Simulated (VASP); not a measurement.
# CuSi16Ni16 (a cell with a defect) in VASP: single point with PBE

Aim: the single point of CuSi16Ni16 (a cell with a defect) with PBE.

Program: VASP 6.6.1. These are calculated values, not measurements. Logs are shortened: lines on timing, memory, paths and dates and some standing lists are left out, and cuts for length are marked.

### Step 1. The cell of the first run

The cell holds a defect, 33 atoms: a = 8.324 Å, b = 8.324 Å, c = 8.324 Å, α = 103.76°, β = 131.83°, γ = 95.47°.

### Step 2. Single point, PBE

The input, INCAR:

```
PREC = Accurate
ENCUT = 520
EDIFF = 1E-6
ISMEAR = 1
SIGMA = 0.1
LREAL = Auto
LASPH = True
NELM = 100
ALGO = Normal
ISIF = 2
LWAVE = False
LCHARG = False
GGA = PE
NBANDS = 140
```

The input, KPOINTS:

```
regular mesh
0
Gamma
  2 2 2
```

The input, POSCAR:

```
CuSi16Ni16
1.0
   -5.1384089300      3.3970617500      5.5985038700
    5.1384089300     -3.3970617500      5.5985038700
    5.1384089300      3.3970617500     -5.5985038700
Si Ni Cu
16 16 1
Direct
    0.1688120000      0.2080528600      0.7959525600
    0.1557583200      0.7123776600      0.2409985500
    0.6624258800      0.2081232600      0.2894932100
    0.7214303700      0.7123745200      0.8070108000
    0.3318118000      0.2979872700      0.2163052300
    0.3116745100      0.8045129800      0.7430846600
    0.8248859200      0.2882062200      0.7136887500
    0.8376496500      0.7935357700      0.2064810500
    0.3369304500      0.1197179300      0.5510982400
    0.3333451200      0.6191815000      0.0331299700
    0.8188495000      0.1196664400      0.0330196500
    0.8362813800      0.6192130400      0.5360782400
    0.1508159600      0.3509759000      0.4503957700
    0.1675003200      0.8783131600      0.9612281500
    0.6664178600      0.3783358500      0.9621082000
    0.6715179200      0.8891910200      0.4678751300
    0.4632332200      0.0973283600      0.8843213900
    0.4836596300      0.6059899300      0.3726276100
    0.9605866600      0.0949632600      0.3847620900
    0.9738462300      0.5869459700      0.8632274100
    0.0235385300      0.3955729900      0.1164665500
    0.0242348600      0.9067242100      0.6137856000
    0.5293038300      0.3955934600      0.6221987600
    0.5432670100      0.9067314200      0.1327560500
    0.0295691000      0.4052150100      0.6260592700
    0.0410657400      0.9365608500      0.1458366100
    0.5316771900      0.4108252300      0.1292722200
    0.5356359300      0.9167205800      0.6311500100
    0.4637389100      0.0867514800      0.3683660700
    0.4749578800      0.5869397200      0.8809329500
    0.9685570100      0.0866435500      0.8732467600
    0.9561316600      0.5867446200      0.3623358300
    0.3366248500      0.6156584900      0.5289377200
```

Potentials or basis: VASP PAW PBE potentials, release 64 (Si, Ni, Cu).

The run is started by

```sh
$ cat potpaw_PBE.64/Si/POTCAR potpaw_PBE.64/Ni/POTCAR potpaw_PBE.64/Cu/POTCAR > POTCAR
$ mpirun -np 1 vasp_std > vasp.out
```

OUTCAR:

```text
PREC = Accurate
   ENCUT = 520
   EDIFF = 1E-6
   ISMEAR = 1
   LREAL = Auto
   LASPH = True
   NELM = 100
   ISIF = 2
   GGA = PE

 ion  position               nearest neighbor table
   1  0.169  0.208  0.796-  22 2.28  27 2.30  25 2.31  31 2.37  17 2.40  19 2.42   5 2.62   7 2.66
                            10 3.13
   2  0.156  0.712  0.241-  33 2.24  26 2.25  20 2.25  21 2.42  28 2.47  18 2.52   8 2.64  32 2.70
                             4 2.95  10 2.96  14 3.02
   3  0.662  0.208  0.289-  24 2.29  27 2.30  25 2.31  29 2.37  17 2.40  19 2.42   5 2.62   7 2.66
                            12 3.13
   4  0.721  0.712  0.807-  33 2.24  26 2.25  20 2.25  23 2.42  28 2.47  18 2.52   8 2.64  30 2.69
                             2 2.95  12 2.96  14 3.03
   5  0.332  0.298  0.216-  18 2.34  29 2.34  31 2.34  27 2.41  21 2.41  23 2.41   1 2.62   3 2.62
                            13 3.15
   6  0.312  0.805  0.743-  33 2.22  17 2.23  22 2.24  24 2.24  30 2.41  32 2.41  28 2.76  14 2.76
                            10 3.08  12 3.08
   7  0.825  0.288  0.714-  20 2.27  29 2.31  31 2.31  21 2.38  23 2.38  25 2.46   1 2.66   3 2.66
                            16 3.05  15 3.11
   8  0.838  0.794  0.206-  19 2.29  30 2.30  32 2.30  26 2.36  22 2.44  24 2.45   4 2.64   2 2.64
[... 37 lines left out ...]
  27  0.532  0.411  0.129-  15 2.29   1 2.30   3 2.30   5 2.41  10 2.41  12 2.41  18 2.56  32 2.63
                            30 2.63  17 2.63
  28  0.536  0.917  0.631-  16 2.27   9 2.37  11 2.37  33 2.46   2 2.47   4 2.47  29 2.65  31 2.65
                            18 2.72  17 2.72   6 2.76
  29  0.464  0.087  0.368-   7 2.31   5 2.34   9 2.35   3 2.37  16 2.38  14 2.41  26 2.60  23 2.64
                            28 2.65  24 2.66
  30  0.475  0.587  0.881-  10 2.23   8 2.30  15 2.38   6 2.41  33 2.42  13 2.59  27 2.63  23 2.68
                             4 2.69  24 2.70  25 2.73
  31  0.969  0.087  0.873-   7 2.31   5 2.34  11 2.34   1 2.37  16 2.38  14 2.41  26 2.60  21 2.64
                            28 2.65  22 2.66
  32  0.956  0.587  0.362-  12 2.22   8 2.30  15 2.38   6 2.41  33 2.42  13 2.59  27 2.63  21 2.68
                            22 2.70   2 2.70  25 2.73
  33  0.337  0.616  0.529-   6 2.22  13 2.23   2 2.24   4 2.24  18 2.30  32 2.42  30 2.42  28 2.46
                            21 2.47  23 2.47

  LATTYP: Found a body centered orthorhombic cell.
 ALAT       =     6.7941235000
 B/A-ratio  =     1.5126039231
 C/A-ratio  =     1.6480430095

  Lattice vectors:

 A1 = (   5.1384089300,   3.3970617500,   5.5985038700)
 A2 = (  -5.1384089300,  -3.3970617500,   5.5985038700)
 A3 = (   5.1384089300,  -3.3970617500,  -5.5985038700)

Analysis of symmetry for initial positions (statically):
=====================================================================
 Subroutine PRICEL returns:
 Original cell was already a primitive cell.

 Routine SETGRP: Setting up the symmetry group for a
 body centered orthorhombic supercell.
[... 177 lines left out ...]
   EMIN   =  10.00;   EMAX   =-10.00  energy-range for DOS
   EFERMI =   0.00;   METHOD = LEGACY
   ISMEAR =     1;   SIGMA  =   0.10  broadening in eV -4-tet -1-fermi 0-gaus
   EFERMI_NEDOS =   21; number of points for ismear=-14 and -15
   IALGO  =     38    algorithm
   IMIX   =      4    mixing-type and parameters
     AMIX     =   0.40;   BMIX     =  1.00
     AMIX_MAG =   1.60;   BMIX_MAG =  1.00
  volume/ion in A,a.u.               =      11.85        79.94
  Fermi-wavevector in a.u.,A,eV,Ry     =   1.381686  2.611008 25.974295  1.909057
  Thomas-Fermi vector in A             =   2.506447
   LORBIT       =      0    0 simple, 1 ext, 2 COOP (PROOUT), +10 PAW based schemes
   GGA     = PE    functional components
   LHFCALC =     F    Hartree Fock is set to
   AEXX    =    0.0000 exact exchange contribution
   IVDW    =     0    specifies the selected vdW correction
   LEPSILON=     F    determine dielectric tensor
   LRPA    =     F    only Hartree local field effects (RPA)
 non-spin polarized calculation
 Methfessel and Paxton  Order N= 1 SIGMA  =   0.10
  energy-cutoff  :      520.00
  volume of cell :      390.90
 maximum number of plane-waves:     10543
 NGX is ok and might be reduce to    64
   NGX = 31   NGY = 31   NGZ = 31

 number of electron     234.9999992 magnetization

 Free energy of the ion-electron system (eV)
  ---------------------------------------------------
  ext. energy  EPLUGINS =         0.00000000
  ---------------------------------------------------
  free energy    TOTEN  =      -191.85855106 eV

  energy without entropy =     -191.86015396  energy(sigma->0) =     -191.85908536

 E-fermi :  10.6358     XC(G=0): -12.3337

 val. band max:       10.6286301195   @ k =   0.0000   0.5000   0.0000
 cond. band min:      10.6612545911   @ k =   0.5000   0.0000   0.5000
 fundamental gap:      0.0326244716
 Fermi energy:        10.6357896725

 k-point     1 :       0.0000    0.0000    0.0000
  band No.  band energies     occupation
      1      -2.4834      2.00000
      2      -0.7903      2.00000
      3      -0.4023      2.00000
      4       0.4461      2.00000
      5       0.8227      2.00000
      6       0.9861      2.00000
[... 1045 lines left out ...]
    128      13.0587      0.00000
    129      13.1643      0.00000
 [bands above 129 left out]

------------------------ aborting loop because EDIFF is reached ----------------------------------------

  FORCE on cell =-STRESS in cart. coord.  units (eV):
  Direction    XX          YY          ZZ          XY          YZ          ZX
  --------------------------------------------------------------------------------------
  -------------------------------------------------------------------------------------
  Total       20.6647628     13.2857721     12.6867775      0.0097915     -0.0020211     -1.4245395
  in kB       84.6987358     54.4544407     51.9993394      0.0401326     -0.0082838     -5.8387651
  external PRESSURE =      63.7175053 kB  Pullay stress =       0.0000000 kB

 VOLUME and BASIS-vectors are now :
 -----------------------------------------------------------------------------
  energy-cutoff  :      520.00
  volume of cell :      390.90
      direct lattice vectors                 reciprocal lattice vectors
    -5.138408930  3.397061750  5.598503870     0.000000000  0.147186020  0.089309575
     5.138408930 -3.397061750  5.598503870     0.097306385  0.000000000  0.089309575
     5.138408930  3.397061750 -5.598503870     0.097306385  0.147186020  0.000000000

 POSITION                                       TOTAL-FORCE (eV/Angst)
 -----------------------------------------------------------------------------------
      4.29157      2.57060     -2.34626        -0.138674     -0.132927     -0.031544
      4.09849     -1.07218      3.51103         0.290725      0.400907     -0.217914
     -0.84686      2.52672      3.25304        -0.137896      0.134061     -0.032920
      4.10022      2.77223      3.50911         0.288367     -0.399821     -0.216301
      0.93766      0.84971      2.31495        -0.138704      0.002295      0.096113
      6.35068      0.85010      2.08882        -0.347781     -0.000277      0.201601
[... 25 lines left out ...]
     -0.03623      2.48571      6.60926        -0.100021      0.007860      0.107809
      4.15169      0.84894      2.37010         0.191457      0.006394     -0.224575
 -----------------------------------------------------------------------------------
    total drift:                                0.001134     -0.001093      0.002910

  FREE ENERGIE OF THE ION-ELECTRON SYSTEM (eV)
  ---------------------------------------------------
  free  energy   TOTEN  =      -191.8585510590 eV

  energy  without entropy=     -191.8601539608  energy(sigma->0) =     -191.85908536
```

OSZICAR:

```text
N       E                     dE             d eps       ncg     rms          rms(c)
DAV:   1     0.197660325344E+04    0.19766E+04   -0.96970E+04  2240   0.202E+03
DAV:   2     0.740268047944E+02   -0.19026E+04   -0.18400E+04  2240   0.473E+02
DAV:   3    -0.196400008876E+03   -0.27043E+03   -0.24774E+03  2240   0.194E+02
[... 15 lines left out ...]
DAV:  19    -0.191858552277E+03    0.15118E-03   -0.90163E-04  3032   0.328E-01    0.383E-02
DAV:  20    -0.191858566837E+03   -0.14560E-04   -0.26438E-04  3376   0.197E-01    0.398E-02
DAV:  21    -0.191858558268E+03    0.85692E-05   -0.89481E-05  2824   0.127E-01    0.250E-02
DAV:  22    -0.191858551171E+03    0.70969E-05   -0.24235E-05  3384   0.775E-02    0.106E-02
DAV:  23    -0.191858551059E+03    0.11206E-06   -0.95501E-06  2560   0.291E-02
   1 F= -.19185855E+03 E0= -.19185909E+03  d E =0.160290E-02
```

It took 28 min on 1 thread of Intel Xeon Platinum 8488C (Sapphire Rapids), shared host; peak memory 0.73 GiB.

Results:

```
Free energy            : -191.8586 eV
Pressure               : 6.4 GPa
Largest force          : 0.592 eV/Å
Band gap on the k mesh : zero (an odd number of electrons rules out a gap without spin polarisation)
```

Forces on the atoms (eV/Å):
```
Si  -0.139 -0.133 -0.032
Si   0.291  0.401 -0.218
Si  -0.138  0.134 -0.033
Si   0.288 -0.400 -0.216
Si  -0.139  0.002  0.096
Si  -0.348  0.000  0.202
Si  -0.268 -0.003  0.124
Si   0.403 -0.004 -0.131
Si  -0.473 -0.014 -0.054
Si  -0.361  0.111  0.263
Si  -0.472  0.013 -0.057
Si  -0.358 -0.110  0.257
Si   0.498  0.000 -0.081
Si   0.500 -0.003  0.242
Si   0.506  0.000 -0.211
Si   0.207  0.000 -0.068
Ni  -0.042  0.000  0.205
Ni  -0.087  0.000 -0.495
Ni  -0.155 -0.002  0.142
Ni   0.096 -0.002 -0.584
Ni  -0.064 -0.085  0.467
Ni   0.081 -0.135 -0.120
Ni  -0.063  0.085  0.468
Ni   0.083  0.136 -0.119
Ni   0.065 -0.002 -0.064
Ni  -0.268 -0.002  0.139
Ni   0.103  0.001 -0.020
Ni  -0.170  0.004 -0.106
Ni   0.214 -0.159  0.010
Ni  -0.095 -0.009  0.097
Ni   0.214  0.159  0.014
Ni  -0.100  0.008  0.108
Cu   0.191  0.006 -0.225
```

Stress tensor (GPa, compression positive):
```
 8.47  0.00 -0.58
 0.00  5.45  0.00
-0.58  0.00  5.20
```

Caveat: the k points lie up to 0.54 Å⁻¹ apart, too coarse for converged energies and pressures of a metal; an odd number of electrons without spin polarisation forces a metal; a magnetic or distorted state may lie lower.

The gap in the log of VASP goes by the Fermi energy; the results here count the filled bands.